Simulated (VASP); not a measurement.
# MgS (F-43m) in VASP: single point with LDA

Aim: the single point of MgS with LDA.

Everything below comes from runs of VASP 6.6.1. Logs are shortened: lines on timing, memory, paths and dates and some standing lists are left out, and cuts for length are marked.

**1. The cell of the first run**

The structure is cubic, space group F-43m (No. 216). The conventional cell has a = 5.594 Å, b = 5.594 Å, c = 5.594 Å, α = 90.00°, β = 90.00°, γ = 90.00°. Within 3.2 Å of Mg (site symmetry -43m) lie 4 S at 2.42 Å. S (site symmetry -43m) has 4 Mg at 2.42 Å within 3.2 Å.

**2. Single point, LDA**

Contents of INCAR:

```
SYSTEM = MgS
  PREC = Accurate
  ENCUT = 600
  EDIFF = 1E-6
  ISMEAR = 0
  SIGMA = 0.02
  LREAL = .False.
  LASPH = .True.
  NELM = 120
  ALGO = Normal
  ISIF = 2
  LWAVE = .False.
  LCHARG = .False.
  NBANDS = 16
  GGA_COMPAT = .False.
```

Contents of KPOINTS:

```
Automatic mesh
0
Gamma
  6 4 6
  0 0 0
```

Contents of POSCAR:

```
MgS
1.0
    3.9554811163      0.0000000000      0.0000000000
    0.0000000000      5.5938950145      0.0000000000
    0.0000000000      0.0000000000      3.9554811163
Mg S
2 2
Direct
    0.0000000000      0.0000000000      0.0000000000
    0.5000000000      0.5000000000      0.4999970000
    0.5000000000      0.2500000000      0.0000000000
    0.0000000000      0.7500000000      0.4999970000
```

Potentials or basis: VASP PAW LDA potentials, release 64 (Mg, S).

Run with:

```
$ cat potpaw_LDA.64/Mg/POTCAR potpaw_LDA.64/S/POTCAR > POTCAR
$ mpirun -np 1 vasp_std > vasp.out
```

OUTCAR:

```text
SYSTEM = MgS
   PREC = Accurate
   ENCUT = 600
   EDIFF = 1E-6
   ISMEAR = 0
   LREAL = .False.
   LASPH = .True.
   NELM = 120
   ISIF = 2

 ion  position               nearest neighbor table
   1  0.000  0.000  0.000-   4 2.42   3 2.42   3 2.42   4 2.42
   2  0.500  0.500  0.500-   3 2.42   4 2.42   4 2.42   3 2.42
   3  0.500  0.250  0.000-   2 2.42   1 2.42   1 2.42   2 2.42
   4  0.000  0.750  0.500-   1 2.42   2 2.42   2 2.42   1 2.42

  LATTYP: Found a simple tetragonal cell.
 ALAT       =     3.9554811163
 C/A-ratio  =     1.4142135558

  Lattice vectors:

 A1 = (  -3.9554811163,   0.0000000000,   0.0000000000)
 A2 = (   0.0000000000,   0.0000000000,   3.9554811163)
 A3 = (   0.0000000000,   5.5938950145,   0.0000000000)

Analysis of symmetry for initial positions (statically):
=====================================================================
 Subroutine PRICEL returns following result:

  LATTYP: Found a face centered cubic cell.
 ALAT       =     5.5939034183

  Lattice vectors:

 A1 = (  -1.9777405581,   2.7969475073,   1.9777524246)
 A2 = (   0.0000000000,   0.0000000000,   3.9554811163)
 A3 = (   1.9777405581,   2.7969475072,   1.9777286917)

   2 primitive cells build up your supercell.

 Routine SETGRP: Setting up the symmetry group for a
 simple tetragonal supercell.

 Subroutine GETGRP returns: Found  8 space group operations
 (whereof  8 operations were pure point group operations)
 out of a pool of 16 trial point group operations.

The static configuration has the point symmetry D_2d.

Analysis of symmetry for dynamics (positions and initial velocities):
=====================================================================
 Subroutine PRICEL returns following result:

  LATTYP: Found a face centered cubic cell.
 ALAT       =     5.5939034183

  Lattice vectors:

 A1 = (  -1.9777405581,   2.7969475073,   1.9777524246)
 A2 = (   0.0000000000,   0.0000000000,   3.9554811163)
 A3 = (   1.9777405581,   2.7969475072,   1.9777286917)

   2 primitive cells build up your supercell.

 Routine SETGRP: Setting up the symmetry group for a
 simple tetragonal supercell.

 Subroutine GETGRP returns: Found  8 space group operations
 (whereof  8 operations were pure point group operations)
 out of a pool of 16 trial point group operations.

The dynamic configuration has the point symmetry D_2d.

 Subroutine INISYM returns: Found  8 space group operations
[... 92 lines left out ...]
   LNONCOLLINEAR =      F non collinear calculations
   LSORBIT =      F    spin-orbit coupling
   LASPH  =      T    aspherical Exc in radial PAW
   ENCUT  =  600.0 eV  44.10 Ry    6.64 a.u.   7.90 11.17  7.90*2*pi/ulx,y,z
   NELM   =    120;   NELMIN=  2; NELMDL= -5     # of ELM steps
   EDIFF  = 0.1E-05   stopping-criterion for ELM
   LREAL  =      F    real-space projection
   EDIFFG = 0.1E-04   stopping-criterion for IOM
   NSW    =      0    number of steps for IOM
   IBRION =     -1    ionic relax: 0-MD 1-quasi-New 2-CG
   NFREE  =      0    steps in history (QN), initial steepest desc. (CG)
   ISIF   =      2    stress and relaxation
   ISYM   =      2    0-nonsym 1-usesym 2-fastsym
   POTIM  = 0.5000    time-step for ionic-motion
   TEBEG  =    0.0;   TEEND  =   0.0 temperature during run
   PSTRESS=    0.0 pullay stress
   NELECT =      16.0000    total number of electrons
   NUPDOWN=      -1.0000    fix difference up-down
   EMIN   =  10.00;   EMAX   =-10.00  energy-range for DOS
   EFERMI =   0.00;   METHOD = LEGACY
   ISMEAR =     0;   SIGMA  =   0.02  broadening in eV -4-tet -1-fermi 0-gaus
   EFERMI_NEDOS =   21; number of points for ismear=-14 and -15
   IALGO  =     38    algorithm
   IMIX   =      4    mixing-type and parameters
     AMIX     =   0.40;   BMIX     =  1.00
     AMIX_MAG =   1.60;   BMIX_MAG =  1.00
  volume/ion in A,a.u.               =      21.88       147.66
  Fermi-wavevector in a.u.,A,eV,Ry     =   0.929131  1.755804 11.745710  0.863285
  Thomas-Fermi vector in A             =   2.055382
   LORBIT       =      0    0 simple, 1 ext, 2 COOP (PROOUT), +10 PAW based schemes
   GGA     = CA    functional components
   LHFCALC =     F    Hartree Fock is set to
   AEXX    =    0.0000 exact exchange contribution
   IVDW    =     0    specifies the selected vdW correction
   LEPSILON=     F    determine dielectric tensor
   LRPA    =     F    only Hartree local field effects (RPA)
 non-spin polarized calculation
 Gauss-broadening in eV      SIGMA  =   0.02
  energy-cutoff  :      600.00
  volume of cell :       87.52
 maximum number of plane-waves:      2954
 NGX is ok and might be reduce to    32

 number of electron      16.0000004 magnetization

 Free energy of the ion-electron system (eV)
  ---------------------------------------------------
  ext. energy  EPLUGINS =         0.00000000
  ---------------------------------------------------
  free energy    TOTEN  =       -18.78735776 eV

  energy without entropy =      -18.78735776  energy(sigma->0) =      -18.78735776

 E-fermi :   1.2601     XC(G=0):  -8.8998

 val. band max:        1.1270206067   @ k =   0.0000   0.0000   0.0000
 cond. band min:       4.5035396053   @ k =   0.0000   0.0000   0.0000
 fundamental gap:      3.3765189987
 Fermi energy:         1.2601071516

 k-point     1 :       0.0000    0.0000    0.0000
  band No.  band energies     occupation
      1     -10.2344      2.00000
      2      -9.2303      2.00000
      3      -1.8620      2.00000
      4       0.0253      2.00000
      5       0.0253      2.00000
      6       1.1270      2.00000
[... 433 lines left out ...]
      3      -1.4252      2.00000
      4      -1.4245      2.00000
      5      -1.0103      2.00000
      6      -0.0743      2.00000
[... 8 lines left out ...]
     15      10.7646      0.00000
     16      11.2217      0.00000

 [... further k-points ...]
[... 5 lines left out ...]
  --------------------------------------------------------------------------------------
  -------------------------------------------------------------------------------------
  Total       -0.1777048     -0.1827615     -0.1777048      0.0000000      0.0000000      0.0000000
  in kB       -3.2530957     -3.3456637     -3.2530957      0.0000000      0.0000000      0.0000000
  external PRESSURE =      -3.2839517 kB  Pullay stress =       0.0000000 kB

 VOLUME and BASIS-vectors are now :
 -----------------------------------------------------------------------------
  energy-cutoff  :      600.00
  volume of cell :       87.52
      direct lattice vectors                 reciprocal lattice vectors
     3.955481116  0.000000000  0.000000000     0.252813746  0.000000000  0.000000000
     0.000000000  5.593895015  0.000000000     0.000000000  0.178766315  0.000000000
     0.000000000  0.000000000  3.955481116     0.000000000  0.000000000  0.252813746

 POSITION                                       TOTAL-FORCE (eV/Angst)
 -----------------------------------------------------------------------------------
      0.00000      0.00000      0.00000        -0.000000     -0.000000     -0.000000
      1.97774      2.79695      1.97773        -0.000000      0.000000     -0.000000
      1.97774      1.39847      0.00000        -0.000000      0.000000      0.000000
      0.00000      4.19542      1.97773         0.000000      0.000000     -0.000000
 -----------------------------------------------------------------------------------
    total drift:                                0.000000      0.000000      0.006690

  FREE ENERGIE OF THE ION-ELECTRON SYSTEM (eV)
  ---------------------------------------------------
  free  energy   TOTEN  =       -18.7873577626 eV

  energy  without entropy=      -18.7873577626  energy(sigma->0) =      -18.78735776
```

OSZICAR:

```text
N       E                     dE             d eps       ncg     rms          rms(c)
DAV:   1     0.637545735601E+02    0.63755E+02   -0.65595E+03   960   0.901E+02
DAV:   2    -0.134717866619E+02   -0.77226E+02   -0.70854E+02  1400   0.143E+02
DAV:   3    -0.198270750044E+02   -0.63553E+01   -0.63308E+01  1312   0.443E+01
DAV:   4    -0.199032251035E+02   -0.76150E-01   -0.76139E-01  1136   0.586E+00
DAV:   5    -0.199045759437E+02   -0.13508E-02   -0.13508E-02  1304   0.796E-01    0.585E+00
DAV:   6    -0.189008358145E+02    0.10037E+01   -0.14941E+00   984   0.561E+00    0.437E+00
DAV:   7    -0.187969612357E+02    0.10387E+00   -0.32347E-01  1072   0.265E+00    0.310E+00
DAV:   8    -0.187907312560E+02    0.62300E-02   -0.35014E-02  1040   0.104E+00    0.188E+00
DAV:   9    -0.187873133823E+02    0.34179E-02   -0.60737E-03  1096   0.429E-01    0.389E-01
DAV:  10    -0.187873525788E+02   -0.39197E-04   -0.30809E-04  1264   0.848E-02    0.139E-01
DAV:  11    -0.187873585708E+02   -0.59920E-05   -0.55545E-05  1152   0.372E-02    0.556E-02
DAV:  12    -0.187873577626E+02    0.80821E-06   -0.39219E-06  1144   0.101E-02
   1 F= -.18787358E+02 E0= -.18787358E+02  d E =-.136766E-22
```

Wall time 45 s (1 thread of Intel Xeon 8481C, shared host); peak memory 0.2 GiB.

What came out:

```yaml
Free_energy: -18.7874 eV
Pressure: -0.3 GPa
Band_gap_on_the_k_mesh: 3.38 eV
```

Levels at points of the mesh, in eV from the valence-band top:
```csv
k point,band 4,band 5,band 6,band 7,band 8,band 9,band 10,band 11,band 12,band 13
"(0.00, 0.00, 0.00)",-1.10,-1.10,0.00,0.00,0.00,3.38,3.63,5.48,7.86,7.86
"(0.50, 0.00, 0.00)",-2.58,-1.50,-1.50,-0.37,-0.37,6.25,6.25,6.78,6.78,7.93
"(0.00, 0.50, 0.00)",-1.85,-0.61,-0.61,-0.61,-0.61,5.04,5.04,6.40,6.40,8.35
"(0.50, 0.50, 0.00)",-3.34,-0.35,-0.35,-0.35,-0.35,5.00,5.00,7.51,7.51,7.51
"(0.50, 0.00, 0.50)",-2.99,-1.10,-1.10,-1.10,-1.10,3.63,3.63,5.48,5.48,11.24
"(0.50, 0.50, 0.50)",-2.43,-1.98,-1.98,-1.44,-1.44,5.37,5.37,7.97,7.97,8.06
```

A k mesh can miss the band edges.
